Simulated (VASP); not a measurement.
# TiSi18N24 (a cell with a defect) in VASP: further runs

Runs on TiSi18N24 (a cell with a defect). Level: PBE. Tasks: relaxation of the atoms.

All numbers are computed with VASP 6.6.1; they aren't measurements. Logs are shortened: lines on timing, memory, paths and dates and some standing lists are left out, and cuts for length are marked.

## 1. The cell of the first run

The cell holds a defect, 43 atoms: a = 7.663 Å, b = 7.663 Å, c = 8.778 Å, α = 90.00°, β = 90.00°, γ = 120.00°.

## 2. Relaxation of the atoms, PBE

Contents of INCAR:

```
SYSTEM = TiSi18N24
  PREC = Accurate
  ENCUT = 520
  EDIFF = 1E-7
  ISMEAR = -1
  SIGMA = 0.01
  LREAL = Auto
  LASPH = .TRUE.
  NELM = 80
  ALGO = Normal
  ISIF = 2
  LWAVE = .FALSE.
  LCHARG = .FALSE.
  GGA = PE
  IBRION = 2
  NSW = 90
  EDIFFG = -0.02
  LUSENCCL = .FALSE.
```

Contents of KPOINTS:

```
Automatic mesh
0
Gamma
  1 1 1
  0.25 0.25 0.25
```

Contents of POSCAR:

```
TiSi18N24
1.0
    7.6633883300      0.0000000000      0.0000000000
   -3.8316941700      6.6366889800      0.0000000000
    0.0000000000      0.0000000000      8.7784169900
Si N Ti
18 24 1
Direct
    0.2310993400      0.8249884700      0.2500000000
    0.4061108600      0.2310993400      0.0833333300
    0.8249884700      0.5938891400      0.0833333300
    0.1750115300      0.4061108600      0.2500000000
    0.5938891400      0.7689006600      0.2500000000
    0.7689006600      0.1750115300      0.0833333300
    0.2310993400      0.8249884700      0.5833333300
    0.4061108600      0.2310993400      0.4166666700
    0.8249884700      0.5938891400      0.4166666700
    0.1750115300      0.4061108600      0.5833333300
    0.5938891400      0.7689006600      0.5833333300
    0.7689006600      0.1750115300      0.4166666700
    0.2310993400      0.8249884700      0.9166666700
    0.4061108600      0.2310993400      0.7500000000
    0.8249884700      0.5938891400      0.7500000000
    0.1750115300      0.4061108600      0.9166666700
    0.5938891400      0.7689006600      0.9166666700
    0.7689006600      0.1750115300      0.7500000000
    0.3333333300      0.6666666700      0.2500000000
    0.6666666700      0.3333333300      0.0833333300
    0.9691753800      0.6699950300      0.2500000000
    0.2991803500      0.9691753800      0.0833333300
    0.6699950300      0.7008196500      0.0833333300
    0.3300049700      0.2991803500      0.2500000000
    0.0308246200      0.3300049700      0.0833333300
    0.7008196500      0.0308246200      0.2500000000
    0.3333333300      0.6666666700      0.5833333300
    0.6666666700      0.3333333300      0.4166666700
    0.9691753800      0.6699950300      0.5833333300
    0.2991803500      0.9691753800      0.4166666700
    0.6699950300      0.7008196500      0.4166666700
    0.3300049700      0.2991803500      0.5833333300
    0.0308246200      0.3300049700      0.4166666700
    0.7008196500      0.0308246200      0.5833333300
    0.3333333300      0.6666666700      0.9166666700
    0.6666666700      0.3333333300      0.7500000000
    0.9691753800      0.6699950300      0.9166666700
    0.2991803500      0.9691753800      0.7500000000
    0.6699950300      0.7008196500      0.7500000000
    0.3300049700      0.2991803500      0.9166666700
    0.0308246200      0.3300049700      0.7500000000
    0.7008196500      0.0308246200      0.9166666700
    0.0000000000      0.0000000000      0.6666670000
```

Potentials or basis: VASP PAW PBE potentials, release 64 (Si, N, Ti_sv).

On the command line:

```sh
$ cat potpaw_PBE.64/Si/POTCAR potpaw_PBE.64/N/POTCAR potpaw_PBE.64/Ti_sv/POTCAR > POTCAR
$ mpirun -np 1 vasp_std > vasp.out
```

OUTCAR:

```text
SYSTEM = TiSi18N24
   PREC = Accurate
   ENCUT = 520
   EDIFF = 1E-7
   ISMEAR = -1
   LREAL = Auto
   LASPH = .TRUE.
   NELM = 80
   ISIF = 2
   GGA = PE
   IBRION = 2
   NSW = 90
   EDIFFG = -0.02

 ion  position               nearest neighbor table
   1  0.231  0.825  0.250-  19 1.74  21 1.75  22 1.75  30 1.75   7 2.93  13 2.93   5 3.02   4 3.02
                             9 3.07   3 3.07   2 3.07   8 3.07
   2  0.406  0.231  0.083-  20 1.74  22 1.75  40 1.75  24 1.75  14 2.93   8 2.93   6 3.02   3 3.02
                            16 3.07   4 3.07  13 3.07   1 3.07
   3  0.825  0.594  0.083-  20 1.74  23 1.75  37 1.75  21 1.75  15 2.93   9 2.93   2 3.02   6 3.02
                            17 3.07   5 3.07  13 3.07   1 3.07
   4  0.175  0.406  0.250-  19 1.74  24 1.75  25 1.75  33 1.75  10 2.93  16 2.93   5 3.02   1 3.02
                             2 3.07   8 3.07  12 3.07   6 3.07
   5  0.594  0.769  0.250-  19 1.74  26 1.75  23 1.75  31 1.75  11 2.93  17 2.93   1 3.02   4 3.02
                             3 3.07   9 3.07  12 3.07   6 3.07
   6  0.769  0.175  0.083-  20 1.74  25 1.75  42 1.75  26 1.75  18 2.93  12 2.93   2 3.02   3 3.02
                            16 3.07  17 3.07   4 3.07   5 3.07
   7  0.231  0.825  0.583-  27 1.74  29 1.75  30 1.75  38 1.75  43 2.80   1 2.93  13 2.93  11 3.02
                            10 3.02   9 3.07   8 3.07  15 3.07  14 3.07
   8  0.406  0.231  0.417-  28 1.74  30 1.75  32 1.75  24 1.75  14 2.93   2 2.93  12 3.02   9 3.02
                            10 3.07   4 3.07   7 3.07   1 3.07
   9  0.825  0.594  0.417-  28 1.74  31 1.75  29 1.75  21 1.75  15 2.93   3 2.93   8 3.02  12 3.02
[... 41 lines left out ...]
  41  0.031  0.330  0.750-  18 1.75  16 1.75  10 1.75
  42  0.701  0.031  0.917-  17 1.75   6 1.75  18 1.75
  43  0.000  0.000  0.667-  15 2.80  14 2.80  18 2.80  10 2.80  11 2.80   7 2.80

  LATTYP: Found a hexagonal cell.
 ALAT       =     7.6633883300
 C/A-ratio  =     1.1455007383

  Lattice vectors:

 A1 = (   7.6633883300,   0.0000000000,   0.0000000000)
 A2 = (  -3.8316941700,   6.6366889800,   0.0000000000)
 A3 = (   0.0000000000,   0.0000000000,   8.7784169900)

Analysis of symmetry for initial positions (statically):
=====================================================================
 Subroutine PRICEL returns:
 Original cell was already a primitive cell.

 Routine SETGRP: Setting up the symmetry group for a
 hexagonal supercell.

 Subroutine GETGRP returns: Found  6 space group operations
 (whereof  3 operations were pure point group operations)
 out of a pool of 24 trial point group operations.

The static configuration has the point symmetry C_3 .
 The point group associated with its full space group is S_6 .

Analysis of symmetry for dynamics (positions and initial velocities):
=====================================================================
 Subroutine PRICEL returns:
 Original cell was already a primitive cell.

 Routine SETGRP: Setting up the symmetry group for a
 hexagonal supercell.

 Subroutine GETGRP returns: Found  6 space group operations
 (whereof  3 operations were pure point group operations)
 out of a pool of 24 trial point group operations.

The dynamic configuration has the point symmetry C_3 .
 The point group associated with its full space group is S_6 .

 Subroutine INISYM returns: Found  6 space group operations
 (whereof  3 operations are pure point group operations),
 and found     1 'primitive' translations

----------------------------------------------------------------------------------------

                                     Primitive cell

  volume of cell :     446.4661

  direct lattice vectors                    reciprocal lattice vectors
     7.663388330  0.000000000  0.000000000     0.130490582  0.075338772 -0.000000000
    -3.831694170  6.636688980  0.000000000     0.000000000  0.150677545  0.000000000
     0.000000000  0.000000000  8.778416990     0.000000000 -0.000000000  0.113915755

  length of vectors
     7.663388330  7.663388339  8.778416990     0.150677545  0.150677545  0.113915755

  position of ions in fractional coordinates (direct lattice)
     0.231099340  0.824988470  0.250000000
     0.406110860  0.231099340  0.083333330
     0.824988470  0.593889140  0.083333330
     0.175011530  0.406110860  0.250000000
     0.593889140  0.768900660  0.250000000
     0.768900660  0.175011530  0.083333330
[... 35 lines left out ...]
     0.700819650  0.030824620  0.916666670
     0.000000000  0.000000000  0.666667000

  ion indices of the primitive-cell ions
   primitive index   ion index
[... 66 lines left out ...]
 ===========================================

 Found      2 irreducible k-points:

 Following reciprocal coordinates:
            Coordinates               Weight
  0.250000  0.250000  0.250000      6.000000
 -0.250000  0.500000  0.250000      6.000000
   k-points           NKPTS =      2   k-points in BZ     NKDIM =      2   number of bands    NBANDS=    124
   number of dos      NEDOS =    301   number of ions     NIONS =     43
   total plane-waves  NPLWV = 252000
   dimension x,y,z NGX =    60 NGY =   60 NGZ =   70
   dimension x,y,z NGXF=   120 NGYF=  120 NGZF=  140
   ions per type =              18  24   1
   NGX,Y,Z   is equivalent  to a cutoff of  13.02, 13.02, 13.26 a.u.
   NGXF,Y,Z  is equivalent  to a cutoff of  26.03, 26.03, 26.51 a.u.
 SYSTEM =  TiSi18N24
   PREC   = accura    normal or accurate (medium, high low for compatibility)
   ISTART =      0    job   : 0-new  1-cont  2-samecut
   ICHARG =      2    charge: 1-file 2-atom 10-const
   ISPIN  =      1    spin polarized calculation?
   LNONCOLLINEAR =      F non collinear calculations
   LSORBIT =      F    spin-orbit coupling
   LASPH  =      T    aspherical Exc in radial PAW
   ENCUT  =  520.0 eV  38.22 Ry    6.18 a.u.  14.25 14.25 16.32*2*pi/ulx,y,z
   NELM   =     80;   NELMIN=  2; NELMDL= -5     # of ELM steps
   EDIFF  = 0.1E-06   stopping-criterion for ELM
   LREAL  =      T    real-space projection
   EDIFFG = -.2E-01   stopping-criterion for IOM
   NSW    =     90    number of steps for IOM
   IBRION =      2    ionic relax: 0-MD 1-quasi-New 2-CG
   NFREE  =      1    steps in history (QN), initial steepest desc. (CG)
   ISIF   =      2    stress and relaxation
   ISYM   =      2    0-nonsym 1-usesym 2-fastsym
   POTIM  = 0.5000    time-step for ionic-motion
   TEBEG  =    0.0;   TEEND  =   0.0 temperature during run
   PSTRESS=    0.0 pullay stress
   NELECT =     204.0000    total number of electrons
   NUPDOWN=      -1.0000    fix difference up-down
   EMIN   =  10.00;   EMAX   =-10.00  energy-range for DOS
   EFERMI =   0.00;   METHOD = LEGACY
   ISMEAR =    -1;   SIGMA  =   0.01  broadening in eV -4-tet -1-fermi 0-gaus
   EFERMI_NEDOS =   21; number of points for ismear=-14 and -15
   IALGO  =     38    algorithm
   IMIX   =      4    mixing-type and parameters
     AMIX     =   0.40;   BMIX     =  1.00
     AMIX_MAG =   1.60;   BMIX_MAG =  1.00
  volume/ion in A,a.u.               =      10.38        70.07
  Fermi-wavevector in a.u.,A,eV,Ry     =   1.260923  2.382800 21.632283  1.589928
  Thomas-Fermi vector in A             =   2.394409
   LORBIT       =      0    0 simple, 1 ext, 2 COOP (PROOUT), +10 PAW based schemes
   GGA     = PE    functional components
   LHFCALC =     F    Hartree Fock is set to
   AEXX    =    0.0000 exact exchange contribution
   IVDW    =     0    specifies the selected vdW correction
   LEPSILON=     F    determine dielectric tensor
   LRPA    =     F    only Hartree local field effects (RPA)
 conjugate gradient relaxation of ions
 non-spin polarized calculation
  energy-cutoff  :      520.00
  volume of cell :      446.47
 maximum number of plane-waves:     12026
 NGX is ok and might be reduce to    60
   NGX = 29   NGY = 29   NGZ = 33

--------------------------------------- Ionic step        1  -------------------------------------------

 number of electron     203.9999991 magnetization

 Free energy of the ion-electron system (eV)
  ---------------------------------------------------
  ext. energy  EPLUGINS =         0.00000000
  ---------------------------------------------------
  free energy    TOTEN  =      -346.49868780 eV

  energy without entropy =     -346.49868780  energy(sigma->0) =     -346.49868780

------------------------ aborting loop because EDIFF is reached ----------------------------------------

  FORCE on cell =-STRESS in cart. coord.  units (eV):
  Direction    XX          YY          ZZ          XY          YZ          ZX
  --------------------------------------------------------------------------------------
  -------------------------------------------------------------------------------------
  Total        0.0473724      0.0473724     15.8866327     -0.0000123     -0.0000000      0.0000000
  in kB        0.1699995      0.1699995     57.0103793     -0.0000442     -0.0000000      0.0000000
  external PRESSURE =      19.1167928 kB  Pullay stress =       0.0000000 kB
[... 212 lines left out ...]
  FREE ENERGIE OF THE ION-ELECTRON SYSTEM (eV)
  ---------------------------------------------------
  free  energy   TOTEN  =      -346.6399612110 eV

  energy  without entropy=     -346.6399612110  energy(sigma->0) =     -346.63996121

[... ionic steps 4 to 13 ...]

--------------------------------------- Ionic step       14  -------------------------------------------

 number of electron     203.9999994 magnetization

------------------------ aborting loop because EDIFF is reached ----------------------------------------
[... 149 lines left out ...]
--------------------------------------- Ionic step       16  -------------------------------------------

 number of electron     203.9999993 magnetization

 Free energy of the ion-electron system (eV)
  ---------------------------------------------------
  ext. energy  EPLUGINS =         0.00000000
  ---------------------------------------------------
  free energy    TOTEN  =      -346.74573858 eV

  energy without entropy =     -346.74573858  energy(sigma->0) =     -346.74573858

 E-fermi :  10.6401     XC(G=0): -10.9792

 val. band max:       10.3908954684   @ k =  -0.2500   0.5000   0.2500
 cond. band min:      10.9144849582   @ k =  -0.2500   0.5000   0.2500
 fundamental gap:      0.5235894898
 Fermi energy:        10.6401218875

 k-point     1 :       0.2500    0.2500    0.2500
  band No.  band energies     occupation
      1     -46.0159      2.00000
      2     -22.5682      2.00000
      3     -22.3658      2.00000
      4     -22.3658      2.00000
      5     -10.6513      2.00000
      6     -10.1873      2.00000
[... 106 lines left out ...]
    113      12.5328      0.00000
    114      12.6127      0.00000

 k-point     2 :      -0.2500    0.5000    0.2500
  band No.  band energies     occupation
      1     -46.0159      2.00000
      2     -22.5682      2.00000
      3     -22.3658      2.00000
      4     -22.3658      2.00000
      5     -10.6516      2.00000
      6     -10.1883      2.00000
[... 106 lines left out ...]
    113      12.5980      0.00000
    114      12.6237      0.00000
 [bands above 114 left out]

------------------------ aborting loop because EDIFF is reached ----------------------------------------

  FORCE on cell =-STRESS in cart. coord.  units (eV):
  Direction    XX          YY          ZZ          XY          YZ          ZX
  --------------------------------------------------------------------------------------
  -------------------------------------------------------------------------------------
  Total       -0.0903330     -0.0903330     16.6075195     -0.0000114     -0.0000000      0.0000000
  in kB       -0.3241668     -0.3241668     59.5973362     -0.0000408     -0.0000000      0.0000000
  external PRESSURE =      19.6496675 kB  Pullay stress =       0.0000000 kB
[... 58 lines left out ...]
  FREE ENERGIE OF THE ION-ELECTRON SYSTEM (eV)
  ---------------------------------------------------
  free  energy   TOTEN  =      -346.7457385801 eV

  energy  without entropy=     -346.7457385801  energy(sigma->0) =     -346.74573858

 reached required accuracy - stopping structural energy minimisation
```

Run time: 9 min. Hardware: 1 × NVIDIA H100 80GB with 1 thread of AMD EPYC 7R13 (Zen 3), shared host; peak memory 1.5 GiB.

Results:

* Free energy: -346.7457 eV
* Energy gained by relaxing: 5.7 meV/atom
* Ionic steps: 16
* Pressure after relaxing: 2.0 GPa
* Largest force after relaxing: 0.012 eV/Å
* Band gap on the k mesh: 0.52 eV

Forces on the atoms (eV/Å):
```
Si  -0.008 -0.002  0.008
Si  -0.002 -0.007 -0.008
Si  -0.005  0.006 -0.008
Si   0.005 -0.006  0.008
Si   0.002  0.007  0.008
Si   0.008  0.002 -0.008
Si   0.002  0.000  0.002
Si   0.001 -0.001  0.012
Si  -0.001 -0.001  0.012
Si  -0.001  0.002  0.002
Si  -0.001 -0.002  0.002
Si   0.000  0.002  0.012
Si   0.000 -0.002 -0.012
Si   0.001  0.002 -0.002
Si   0.001 -0.002 -0.002
Si   0.001  0.001 -0.012
Si  -0.001  0.001 -0.012
Si  -0.002  0.000 -0.002
N    0.000  0.000 -0.006
N    0.000  0.000  0.006
N   -0.003  0.002  0.004
N   -0.003 -0.001 -0.004
N    0.000  0.003 -0.004
N    0.000 -0.003  0.004
N    0.003 -0.002 -0.004
N    0.003  0.001  0.004
N    0.000  0.000 -0.005
N    0.000  0.000 -0.011
N    0.006  0.001 -0.008
N    0.001  0.001 -0.010
N    0.000 -0.002 -0.010
N   -0.004  0.004 -0.008
N   -0.001  0.001 -0.010
N   -0.002 -0.005 -0.008
N    0.000  0.000  0.011
N    0.000  0.000  0.005
N    0.001 -0.001  0.010
N    0.002  0.005  0.008
N    0.004 -0.004  0.008
N    0.000  0.002  0.010
N   -0.006 -0.001  0.008
N   -0.001 -0.001  0.010
Ti   0.000  0.000  0.000
```

Stress tensor (GPa, compression positive):
```
-0.03  0.00  0.00
 0.00 -0.03  0.00
 0.00  0.00  5.96
```

The path:
```
step  energy change (eV)  largest force (eV/Å)  pressure (GPa)
   1              0.0000                0.5612            1.91
   2             -0.1413                0.4435            2.00
   3             -0.1413                0.4433            2.00
   4             -0.1850                0.5249            2.03
   5             -0.1993                0.2779            2.00
   6             -0.2251                0.2309            2.01
   7             -0.2253                0.2021            2.01
   8             -0.2400                0.1017            2.00
   9             -0.2403                0.1221            2.00
  10             -0.2438                0.0819            1.99
  11             -0.2439                0.0572            1.99
  12             -0.2461                0.0355            1.98
  13             -0.2462                0.0436            1.98
  14             -0.2468                0.0270            1.97
  15             -0.2469                0.0246            1.97
  16             -0.2471                0.0118            1.96
```

Final structure:
```yaml
crystal:
  lattice:
    - [7.66339, 0.00000, 0.00000]
    - [-3.83169, 6.63669, 0.00000]
    - [0.00000, 0.00000, 8.77842]
  atoms:
    - { symbol: Si, position: [0.23245, 0.82510, 0.24870] }
    - { symbol: Si, position: [0.40735, 0.23245, 0.08464] }
    - { symbol: Si, position: [0.82510, 0.59265, 0.08464] }
    - { symbol: Si, position: [0.17490, 0.40735, 0.24870] }
    - { symbol: Si, position: [0.59265, 0.76755, 0.24870] }
    - { symbol: Si, position: [0.76755, 0.17490, 0.08464] }
    - { symbol: Si, position: [0.23111, 0.82796, 0.58093] }
    - { symbol: Si, position: [0.40736, 0.23079, 0.41387] }
    - { symbol: Si, position: [0.82343, 0.59264, 0.41387] }
    - { symbol: Si, position: [0.17204, 0.40315, 0.58093] }
    - { symbol: Si, position: [0.59685, 0.76889, 0.58093] }
    - { symbol: Si, position: [0.76921, 0.17657, 0.41387] }
    - { symbol: Si, position: [0.23079, 0.82343, 0.91946] }
    - { symbol: Si, position: [0.40315, 0.23111, 0.75240] }
    - { symbol: Si, position: [0.82796, 0.59685, 0.75240] }
    - { symbol: Si, position: [0.17657, 0.40736, 0.91946] }
    - { symbol: Si, position: [0.59264, 0.76921, 0.91946] }
    - { symbol: Si, position: [0.76889, 0.17204, 0.75240] }
    - { symbol: N, position: [0.33333, 0.66667, 0.24733] }
    - { symbol: N, position: [0.66667, 0.33333, 0.08600] }
    - { symbol: N, position: [0.97035, 0.67205, 0.24995] }
    - { symbol: N, position: [0.29830, 0.97035, 0.08339] }
    - { symbol: N, position: [0.67205, 0.70170, 0.08339] }
    - { symbol: N, position: [0.32795, 0.29830, 0.24995] }
    - { symbol: N, position: [0.02965, 0.32795, 0.08339] }
    - { symbol: N, position: [0.70170, 0.02965, 0.24995] }
    - { symbol: N, position: [0.33333, 0.66667, 0.58327] }
    - { symbol: N, position: [0.66667, 0.33333, 0.41571] }
    - { symbol: N, position: [0.96655, 0.67670, 0.58113] }
    - { symbol: N, position: [0.30688, 0.97030, 0.41308] }
    - { symbol: N, position: [0.66343, 0.69312, 0.41308] }
    - { symbol: N, position: [0.32330, 0.28985, 0.58113] }
    - { symbol: N, position: [0.02970, 0.33657, 0.41308] }
    - { symbol: N, position: [0.71015, 0.03345, 0.58113] }
    - { symbol: N, position: [0.33333, 0.66667, 0.91763] }
    - { symbol: N, position: [0.66667, 0.33333, 0.75006] }
    - { symbol: N, position: [0.97030, 0.66343, 0.92025] }
    - { symbol: N, position: [0.28985, 0.96655, 0.75220] }
    - { symbol: N, position: [0.67670, 0.71015, 0.75220] }
    - { symbol: N, position: [0.33657, 0.30688, 0.92025] }
    - { symbol: N, position: [0.03345, 0.32330, 0.75220] }
    - { symbol: N, position: [0.69312, 0.02970, 0.92025] }
    - { symbol: Ti, position: [0.00000, 0.00000, 0.66667] }
```

(Part 1 of 3 ends here.)
